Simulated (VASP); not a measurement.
# KCl (P6_3/mmc) in VASP: dielectric tensor with PBE

Aim: the dielectric tensor of KCl with PBE.

Program: VASP 6.6.1. These are calculated values, not measurements. Logs are shortened: lines on timing, memory, paths and dates and some standing lists are left out, and cuts for length are marked.

### 1 The cell of the first run

It takes space group P6_3/mmc (No. 194, hexagonal). The conventional cell has a = 4.340 Å, b = 4.340 Å, c = 7.636 Å, α = 90.00°, β = 90.00°, γ = 120.00°. K (site symmetry -3m) has 6 Cl at 3.15 Å and 2 K at 3.82 Å within 4.1 Å. Cl (site symmetry -6m2) has 6 K at 3.15 Å within 4.1 Å.

### 2 Dielectric tensor, PBE

Input file INCAR:

```
PREC = Accurate
ENCUT = 520
EDIFF = 1E-8
ISMEAR = 0
SIGMA = 0.01
LREAL = False
LASPH = True
NELM = 60
ALGO = Normal
ISIF = 2
LWAVE = False
LCHARG = False
GGA = PE
LEPSILON = True
```

Input file KPOINTS:

```
regular mesh
0
Gamma
  6 6 4
```

Input file POSCAR:

```
KCl
1.0
    4.3400777506      0.0000000000      0.0000000000
   -2.1700388753      3.7586175864      0.0000000000
    0.0000000000      0.0000000000      7.6359720758
K Cl
2 2
Direct
    0.0000000000      0.0000000000      0.0000000000
    0.0000000000      0.0000000000      0.5000000000
    0.3333333333      0.6666666667      0.2500000000
    0.6666666667      0.3333333333      0.7500000000
```

Potentials or basis: VASP PAW PBE potentials, release 64 (K_sv, Cl).

Run with:

```console
cat potpaw_PBE.64/K_sv/POTCAR potpaw_PBE.64/Cl/POTCAR > POTCAR
mpirun -np 1 vasp_std > vasp.out
```

OUTCAR:

```text
PREC = Accurate
   ENCUT = 520
   EDIFF = 1E-8
   ISMEAR = 0
   LREAL = False
   LASPH = True
   NELM = 60
   ISIF = 2
   GGA = PE
   LEPSILON = True

 ion  position               nearest neighbor table
   1  0.000  0.000  0.000-   3 3.15   4 3.15   3 3.15   4 3.15   4 3.15   3 3.15
   2  0.000  0.000  0.500-   3 3.15   4 3.15   3 3.15   4 3.15   4 3.15   3 3.15
   3  0.333  0.667  0.250-   1 3.15   2 3.15   1 3.15   2 3.15   1 3.15   2 3.15
   4  0.667  0.333  0.750-   1 3.15   2 3.15   1 3.15   2 3.15   1 3.15   2 3.15

  LATTYP: Found a hexagonal cell.
 ALAT       =     4.3400777506
 C/A-ratio  =     1.7594090509

  Lattice vectors:

 A1 = (   4.3400777506,   0.0000000000,   0.0000000000)
 A2 = (  -2.1700388753,   3.7586175864,   0.0000000000)
 A3 = (   0.0000000000,   0.0000000000,   7.6359720758)

Analysis of symmetry for initial positions (statically):
=====================================================================
 Subroutine PRICEL returns:
 Original cell was already a primitive cell.

 Routine SETGRP: Setting up the symmetry group for a
 hexagonal supercell.

 Subroutine GETGRP returns: Found 24 space group operations
 (whereof 12 operations were pure point group operations)
 out of a pool of 24 trial point group operations.

The static configuration has the point symmetry D_3d.
 The point group associated with its full space group is D_6h.

Analysis of symmetry for dynamics (positions and initial velocities):
=====================================================================
 Subroutine PRICEL returns:
 Original cell was already a primitive cell.

 Routine SETGRP: Setting up the symmetry group for a
 hexagonal supercell.

 Subroutine GETGRP returns: Found 24 space group operations
 (whereof 12 operations were pure point group operations)
 out of a pool of 24 trial point group operations.

The dynamic configuration has the point symmetry D_3d.
 The point group associated with its full space group is D_6h.

 Subroutine INISYM returns: Found 24 space group operations
 (whereof 12 operations are pure point group operations),
 and found     1 'primitive' translations

----------------------------------------------------------------------------------------

                                     Primitive cell

  volume of cell :     124.5633

  direct lattice vectors                    reciprocal lattice vectors
     4.340077751  0.000000000  0.000000000     0.230410619  0.133027633  0.000000000
    -2.170038875  3.758617586  0.000000000     0.000000000  0.266055266  0.000000000
     0.000000000  0.000000000  7.635972076     0.000000000  0.000000000  0.130959096

  length of vectors
     4.340077751  4.340077751  7.635972076     0.266055266  0.266055266  0.130959096

  position of ions in fractional coordinates (direct lattice)
     0.000000000  0.000000000  0.000000000
     0.000000000  0.000000000  0.500000000
     0.333333333  0.666666667  0.250000000
     0.666666667  0.333333333  0.750000000

  ion indices of the primitive-cell ions
   primitive index   ion index
                 1           1
                 2           2
                 3           3
                 4           4

----------------------------------------------------------------------------------------

 KPOINTS: regular mesh

Automatic generation of k-mesh.
 Grid dimensions read from file:
 generate k-points for:    6    6    4

 Generating k-lattice:

  Cartesian coordinates                     Fractional coordinates (reciprocal lattice)
     0.038401770  0.022171272  0.000000000     0.166666667  0.000000000  0.000000000
     0.000000000  0.044342544  0.000000000     0.000000000  0.166666667  0.000000000
     0.000000000  0.000000000  0.032739774     0.000000000  0.000000000  0.250000000
[... 80 lines left out ...]
   AEXX    =    0.0000 exact exchange contribution
   IVDW    =     0    specifies the selected vdW correction
   LEPSILON=     T    determine dielectric tensor
   LRPA    =     F    only Hartree local field effects (RPA)
 non-spin polarized calculation
 Gauss-broadening in eV      SIGMA  =   0.01
  energy-cutoff  :      520.00
  volume of cell :      124.56
 maximum number of plane-waves:      3372
   NGX = 17   NGY = 17   NGZ = 29

--------------------------------------- Ionic step        1  -------------------------------------------

 number of electron      31.9999999 magnetization

 E-fermi :  -1.6858     XC(G=0):  -7.5382

 val. band max:       -1.7699797008   @ k =   0.0000   0.0000   0.0000
 cond. band min:       3.3546640662   @ k =   0.0000   0.0000   0.0000
 fundamental gap:      5.1246437669
 Fermi energy:        -1.6858472231

 k-point     1 :       0.0000    0.0000    0.0000
  band No.  band energies     occupation
      1     -29.1382      2.00000
      2     -29.1171      2.00000
      3     -14.1982      2.00000
      4     -13.9437      2.00000
      5     -12.5997      2.00000
      6     -12.5997      2.00000
[... 472 lines left out ...]
     19       6.5818      0.00000
     20       6.5818      0.00000

  FORCE on cell =-STRESS in cart. coord.  units (eV):
  Direction    XX          YY          ZZ          XY          YZ          ZX
  --------------------------------------------------------------------------------------
  -------------------------------------------------------------------------------------
  Total        0.6240009      0.6240009      0.6626506      0.0000000      0.0000000      0.0000000
  in kB        8.0261236      8.0261236      8.5232491      0.0000000      0.0000000      0.0000000
  external PRESSURE =       8.1918321 kB  Pullay stress =       0.0000000 kB

 VOLUME and BASIS-vectors are now :
 -----------------------------------------------------------------------------
  energy-cutoff  :      520.00
  volume of cell :      124.56
      direct lattice vectors                 reciprocal lattice vectors
     4.340077751  0.000000000  0.000000000     0.230410619  0.133027633  0.000000000
    -2.170038875  3.758617586  0.000000000     0.000000000  0.266055266  0.000000000
     0.000000000  0.000000000  7.635972076     0.000000000  0.000000000  0.130959096

 POSITION                                       TOTAL-FORCE (eV/Angst)
 -----------------------------------------------------------------------------------
      0.00000      0.00000      0.00000         0.000000      0.000000      0.000000
      0.00000      0.00000      3.81799         0.000000      0.000000      0.000000
     -0.00000      2.50575      1.90899         0.000000      0.000000      0.000000
      2.17004      1.25287      5.72698        -0.000000      0.000000      0.000000
 -----------------------------------------------------------------------------------
    total drift:                                0.000000     -0.000000      0.000000

  FREE ENERGIE OF THE ION-ELECTRON SYSTEM (eV)
  ---------------------------------------------------
  free  energy   TOTEN  =       -13.4930423906 eV

  energy  without entropy=      -13.4930423906  energy(sigma->0) =      -13.49304239

 HEAD OF MICROSCOPIC STATIC DIELECTRIC TENSOR (INDEPENDENT PARTICLE, excluding Hartree and local field effects)
 ------------------------------------------------------
           2.566633     0.000000     0.000000
           0.000000     2.566633     0.000000
           0.000000     0.000000     2.603267
 ------------------------------------------------------

 Free energy of the ion-electron system (eV)
  ---------------------------------------------------
  ---------------------------------------------------
  free energy    TOTEN  =        -0.51553219 eV

  energy without entropy =       -0.51553219

------------------------ aborting loop because EDIFF is reached ----------------------------------------

--------------------------------------- Ionic step        2  -------------------------------------------

------------------------ aborting loop because EDIFF is reached ----------------------------------------

--------------------------------------- Ionic step        3  -------------------------------------------

 Free energy of the ion-electron system (eV)
  ---------------------------------------------------
  ---------------------------------------------------
  free energy    TOTEN  =        -0.53000208 eV

  energy without entropy =       -0.53000208

------------------------ aborting loop because EDIFF is reached ----------------------------------------

 PIEZOELECTRIC TENSOR FIELD DIRECTION 3  (e Angst)
 -----------------------------------------------------------------------------
     0.00006 -0.00000 -0.00000           ( -0.00000  0.00000  0.00000)
     0.00000  0.00006 -0.00000           (  0.00000 -0.00000 -0.00000)
     0.00000 -0.00000 -0.00013           (  0.00000 -0.00000 -0.00000)

 PIEZOELECTRIC TENSOR FIELD DIRECTION 3  (C/m^2)
 -----------------------------------------------------------------------------
     0.00001 -0.00000 -0.00000
     0.00000  0.00001 -0.00000
     0.00000 -0.00000 -0.00002

 MACROSCOPIC STATIC DIELECTRIC TENSOR (including local field effects in DFT)
 ------------------------------------------------------
           2.317908    -0.000000     0.000000
          -0.000000     2.317908     0.000000
           0.000000    -0.000000     2.351233
 ------------------------------------------------------

 PIEZOELECTRIC TENSOR (including local field effects)  for field in x, y, z        (e  Angst)
          XX          YY          ZZ          XY          YZ          ZX
  --------------------------------------------------------------------------------
  x     0.00000     0.00000     0.00000     0.00000     0.00000     0.00000
  y     0.00000     0.00000     0.00000     0.00000     0.00000     0.00000
  z     0.00000     0.00000     0.00000     0.00000     0.00000     0.00000

 PIEZOELECTRIC TENSOR (including local field effects)  for field in x, y, z        (C/m^2)
          XX          YY          ZZ          XY          YZ          ZX
  --------------------------------------------------------------------------------
  x     0.00000     0.00000     0.00000     0.00000     0.00000     0.00000
  y     0.00000     0.00000     0.00000     0.00000     0.00000     0.00000
  z     0.00000     0.00000     0.00000     0.00000     0.00000     0.00000

 BORN EFFECTIVE CHARGES (including local field effects) (in |e|, cummulative output)
 ---------------------------------------------------------------------------------
 ion    1
    1     1.10920     0.00000     0.00000
    2     0.00000     1.10920    -0.00000
    3     0.00000    -0.00000     1.16624
 ion    2
    1     1.10920     0.00000     0.00000
    2     0.00000     1.10920    -0.00000
    3    -0.00000     0.00000     1.16624
 ion    3
    1    -1.10920     0.00000     0.00000
    2     0.00000    -1.10920    -0.00000
    3     0.00000    -0.00000    -1.16624
 ion    4
    1    -1.10920     0.00000     0.00000
    2     0.00000    -1.10920    -0.00000
    3     0.00000     0.00000    -1.16624
```

Run time: 27 min. Hardware: 1 thread of Intel Xeon 8259CL, shared host; peak memory 0.45 GiB.

What came out:

* Band gap on the k mesh: 5.12 eV
* Electronic dielectric tensor (diagonal): 2.32, 2.32, 2.35
* Born charges (mean of the diagonal): K +1.13; Cl -1.13 e

Electronic dielectric tensor:
```
2.32 0.00 0.00
0.00 2.32 0.00
0.00 0.00 2.35
```

Born effective charge tensors (e):
atom 1, K
```
1.11 0.00 0.00
0.00 1.11 0.00
0.00 0.00 1.17
```
atom 2, K
```
1.11 0.00 0.00
0.00 1.11 0.00
0.00 0.00 1.17
```
atom 3, Cl
```
-1.11  0.00  0.00
 0.00 -1.11  0.00
 0.00  0.00 -1.17
```
atom 4, Cl
```
-1.11  0.00  0.00
 0.00 -1.11  0.00
 0.00  0.00 -1.17
```

A k mesh can miss the band edges.
